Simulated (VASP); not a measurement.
# SrC2: single point with LDA

SrC2:

```
CELL_PARAMETERS angstrom
-2.05481 2.05481 3.39071
2.05481 -2.05481 3.39071
2.05481 2.05481 -3.39071
ATOMIC_POSITIONS crystal
Sr 0.00000 0.00000 0.00000
C 0.40749 0.40749 0.00000
C 0.59251 0.59251 0.00000
```

```
Program                : VASP 6.6.1
Task                   : single point
Functional             : LDA
Potentials or basis    : VASP PAW LDA potentials, release 64 (Sr_sv, C)
Cutoff                 : 520 eV
k mesh                 : 12 × 12 × 12
Occupations            : fermi-dirac, width 0.05 eV
Spin                   : no spin polarisation
Dipole correction      : no
Further INCAR settings : ALGO = Normal; EDIFF = 1e-06; NBANDS = 16
```

```yaml
Pressure: -3.2 GPa
Largest_force: 0.084 eV/Å
Band_gap_on_the_k_mesh: 1.52 eV (least direct gap 2.32 eV)
```

Forces on the atoms (eV/Å):
```
Sr   0.000  0.000  0.000
C    0.000  0.000 -0.084
C    0.000  0.000  0.084
```

Stress tensor (GPa, compression positive):
```
-3.34  0.00  0.00
 0.00 -3.34  0.00
 0.00  0.00 -2.97
```

Levels at points of the mesh, in eV from the valence-band top:
```
           k point  band 5  band 6  band 7  band 8  band 9  band 10  band 11  band 12  band 13  band 14
(0.00, 0.00, 0.00)  -12.26   -2.20   -2.15   -0.87   -0.87     3.42     3.42     4.45     5.21     6.61
(0.50, 0.00, 0.00)  -11.71   -3.66   -2.14   -1.67   -0.32     4.81     5.89     6.30     6.90     7.14
(0.50, 0.50, 0.00)  -12.09   -2.60   -1.91   -1.19   -0.81     1.52     6.01     7.29     8.38     8.66
(0.50, 0.50, 0.50)  -12.11   -3.51   -1.24   -1.24   -0.03     3.19     5.78     6.89     6.89     7.26
```

Run time: 110 s on 1 thread of Intel(R) Xeon(R) Platinum 8488C (Sapphire Rapids), on a shared host, peak memory 0.28 GiB.

Caveat: the cell stands under tension. A k mesh can miss the band edges.
